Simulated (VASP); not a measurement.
# Zn3O (I4/mmm) in VASP: single point with PBE

Aim: the single point of Zn3O with PBE.

All numbers are computed with VASP 6.6.1; they aren't measurements. Logs are shortened: lines on timing, memory, paths and dates and some standing lists are left out, and cuts for length are marked.

## (1) The cell of the first run

The structure is tetragonal, space group I4/mmm (No. 139). The conventional cell has a = 3.550 Å, b = 3.550 Å, c = 7.930 Å, α = 90.00°, β = 90.00°, γ = 90.00°. Zn (site symmetry 4/mmm) has 4 O at 2.51 Å and 8 Zn at 2.66 Å within 3.3 Å. Zn (site symmetry -4m2) has 8 Zn at 2.51 to 2.66 Å and 4 O at 2.66 Å within 3.3 Å. O (site symmetry 4/mmm) has 12 Zn at 2.51 to 2.66 Å within 3.3 Å.

## (2) Single point, PBE, collinear spin, ferromagnetic start

INCAR

```
PREC     = Accurate       # precision mode
ENCUT    = 600            # plane-wave cutoff, eV
EDIFF    = 1E-6           # SCF threshold, eV
ISMEAR   = 0              # smearing method
SIGMA    = 0.1            # smearing width, eV
LREAL    = False          # projectors in reciprocal space
LASPH    = True           # aspherical terms in the spheres
NELM     = 200            # most SCF steps
ALGO     = Normal         # electronic algorithm
ISIF     = 2              # what is computed and relaxed
LWAVE    = False          # write WAVECAR
LCHARG   = False          # write CHGCAR
ISPIN    = 2              # spin polarisation
MAGMOM   = 0 0 0 1        # initial moments
LORBIT   = 11             # projections on sites
GGA      = PE             # functional
NBANDS   = 33             # bands
GGA_COMPAT= False
```

KPOINTS

```
Automatic mesh
0
Gamma
  8 8 8
```

POSCAR

```
Zn3O
1.0
   -1.7751224934      1.7751224934      3.9652086866
    1.7751224934     -1.7751224934      3.9652086866
    1.7751224934      1.7751224934     -3.9652086866
Zn O
3 1
Direct
    0.5000000000      0.5000000000      0.0000000000
    0.2500000000      0.7500000000      0.5000000000
    0.7500000000      0.2500000000      0.5000000000
    0.0000000000      0.0000000000      0.0000000000
```

Potentials or basis: VASP PAW PBE potentials, release 64 (Zn, O).

On the command line:

```console
$ cat potpaw_PBE.64/Zn/POTCAR potpaw_PBE.64/O/POTCAR > POTCAR
$ mpirun -np 1 vasp_std > vasp.out
```

OUTCAR:

```text
PREC = Accurate
   ENCUT = 600
   EDIFF = 1E-6
   ISMEAR = 0
   LREAL = False
   LASPH = True
   NELM = 200
   ISIF = 2
   ISPIN = 2
   LORBIT = 11
   GGA = PE

 ion  position               nearest neighbor table
   1  0.500  0.500  0.000-   2 2.66   3 2.66   2 2.66   3 2.66   2 2.66   3 2.66   2 2.66   3 2.66

   2  0.250  0.750  0.500-   3 2.51   3 2.51   3 2.51   3 2.51   1 2.66   1 2.66   1 2.66   1 2.66

   3  0.750  0.250  0.500-   2 2.51   2 2.51   2 2.51   2 2.51   1 2.66   1 2.66   1 2.66   1 2.66

   4  0.000  0.000  0.000-

  LATTYP: Found a body centered tetragonal cell.
 ALAT       =     3.5502449868
 C/A-ratio  =     2.2337662338

  Lattice vectors:

 A1 = (  -1.7751224934,   1.7751224934,   3.9652086866)
 A2 = (   1.7751224934,  -1.7751224934,   3.9652086866)
 A3 = (   1.7751224934,   1.7751224934,  -3.9652086866)

Analysis of symmetry for initial positions (statically):
=====================================================================
 Subroutine PRICEL returns:
 Original cell was already a primitive cell.

 Routine SETGRP: Setting up the symmetry group for a
 body centered tetragonal supercell.

 Subroutine GETGRP returns: Found 16 space group operations
 (whereof 16 operations were pure point group operations)
 out of a pool of 16 trial point group operations.

The static configuration has the point symmetry D_4h.

Analysis of symmetry for dynamics (positions and initial velocities):
=====================================================================
 Subroutine PRICEL returns:
 Original cell was already a primitive cell.

 Routine SETGRP: Setting up the symmetry group for a
 body centered tetragonal supercell.

 Subroutine GETGRP returns: Found 16 space group operations
 (whereof 16 operations were pure point group operations)
 out of a pool of 16 trial point group operations.

The dynamic configuration has the point symmetry D_4h.

Analysis of structural, dynamic, and magnetic symmetry:
=====================================================================
 Subroutine PRICEL returns:
 Original cell was already a primitive cell.

 Routine SETGRP: Setting up the symmetry group for a
 body centered tetragonal supercell.

 Subroutine GETGRP returns: Found 16 space group operations
 (whereof 16 operations were pure point group operations)
 out of a pool of 16 trial point group operations.

[... 125 lines left out ...]
  volume/ion in A,a.u.               =      12.49        84.32
  Fermi-wavevector in a.u.,A,eV,Ry     =   1.544888  2.919415 32.472743  2.386679
  Thomas-Fermi vector in A             =   2.650345
   LORBIT       =     11    0 simple, 1 ext, 2 COOP (PROOUT), +10 PAW based schemes
   GGA     = PE    functional components
   LHFCALC =     F    Hartree Fock is set to
   AEXX    =    0.0000 exact exchange contribution
   IVDW    =     0    specifies the selected vdW correction
   LEPSILON=     F    determine dielectric tensor
   LRPA    =     F    only Hartree local field effects (RPA)
 spin polarized calculation
 Gauss-broadening in eV      SIGMA  =   0.10
  energy-cutoff  :      600.00
  volume of cell :       49.98
 maximum number of plane-waves:      1696
 NGX is ok and might be reduce to    40

 number of electron      42.0000006 magnetization       0.0005133

 number of electron      42.0000006 magnetization      -0.0002362

 Free energy of the ion-electron system (eV)
  ---------------------------------------------------
  ext. energy  EPLUGINS =         0.00000000
  ---------------------------------------------------
  free energy    TOTEN  =        -8.33188373 eV

  energy without entropy =       -8.32954930  energy(sigma->0) =       -8.33071652

 E-fermi :   3.5450     XC(G=0): -11.9111

 val. band max:        3.5319385484   @ k =  -0.2500   0.3750   0.2500
 cond. band min:       3.6255734848   @ k =   0.1250   0.1250   0.0000
 fundamental gap:      0.0936349364
 Fermi energy:         3.5450197527

 spin component 1

 k-point     1 :       0.0000    0.0000    0.0000
  band No.  band energies     occupation
      1     -14.3510      1.00000
      2      -5.7368      1.00000
      3      -5.1040      1.00000
      4      -5.1038      1.00000
      5      -4.5612      1.00000
      6      -4.5612      1.00000
[... 853 lines left out ...]
     32      21.3988      0.00000
     33      21.8205      0.00000

 [... further k-points ...]

 spin component 2

 k-point     1 :       0.0000    0.0000    0.0000
  band No.  band energies     occupation
      1     -14.3513      1.00000
      2      -5.7368      1.00000
      3      -5.1041      1.00000
      4      -5.1038      1.00000
      5      -4.5612      1.00000
      6      -4.5612      1.00000
[... 853 lines left out ...]
     32      21.3988      0.00000
     33      21.8205      0.00000

 [... further k-points ...]
[... 5 lines left out ...]
  --------------------------------------------------------------------------------------
  -------------------------------------------------------------------------------------
  Total        0.8194847      0.8194847      2.6329419      0.0000000      0.0000000     -0.0000000
  in kB       26.2705236     26.2705236     84.4051936      0.0000000      0.0000000     -0.0000000
  external PRESSURE =      45.6487469 kB  Pullay stress =       0.0000000 kB

 VOLUME and BASIS-vectors are now :
 -----------------------------------------------------------------------------
  energy-cutoff  :      600.00
  volume of cell :       49.98
      direct lattice vectors                 reciprocal lattice vectors
    -1.775122493  1.775122493  3.965208687     0.000000000  0.281670703  0.126096768
     1.775122493 -1.775122493  3.965208687     0.281670703  0.000000000  0.126096768
     1.775122493  1.775122493 -3.965208687     0.281670703  0.281670703  0.000000000

 POSITION                                       TOTAL-FORCE (eV/Angst)
 -----------------------------------------------------------------------------------
      0.00000      0.00000      3.96521        -0.000000     -0.000000      0.000000
      1.77512     -0.00000      1.98260        -0.000000     -0.000000      0.000000
     -0.00000      1.77512      1.98260         0.000000      0.000000     -0.000000
      0.00000      0.00000      0.00000        -0.000000     -0.000000      0.000000
 -----------------------------------------------------------------------------------
    total drift:                               -0.000000     -0.000000      0.000000

  FREE ENERGIE OF THE ION-ELECTRON SYSTEM (eV)
  ---------------------------------------------------
  free  energy   TOTEN  =        -8.3318837337 eV

  energy  without entropy=       -8.3295492984  energy(sigma->0) =       -8.33071652

 total charge

# of ion       s       p       d       tot
------------------------------------------
    1        0.576   0.384   9.761  10.721
    2        0.595   0.433   9.753  10.781
    3        0.595   0.433   9.753  10.781
    4        1.607   3.223   0.000   4.831
--------------------------------------------------
tot          3.374   4.473  29.267  37.114

 magnetization (x)

# of ion       s       p       d       tot
------------------------------------------
    1       -0.000   0.000  -0.000   0.000
    2        0.000   0.000  -0.000   0.000
    3        0.000   0.000  -0.000   0.000
    4        0.000  -0.000   0.000  -0.000
--------------------------------------------------
tot          0.000  -0.000  -0.000  -0.000
```

Wall time 11 min (1 thread of Oxide Virtual Turin-like, shared host); peak memory 0.35 GiB.

Results:

```yaml
Free_energy: -8.3319 eV
Pressure: 4.6 GPa
Band_gap_on_the_k_mesh: zero (filled and empty bands overlap)
Net_moment: 0.00 μB per cell
Valence_electrons_inside_the_program's_atomic_spheres: Zn 10.72, 10.78 (each value once); O 4.83
```

Caveat: the stress differs along the axes, from 3 to 8 GPa.

The gap in the log of VASP goes by the Fermi energy; the results here count the filled bands.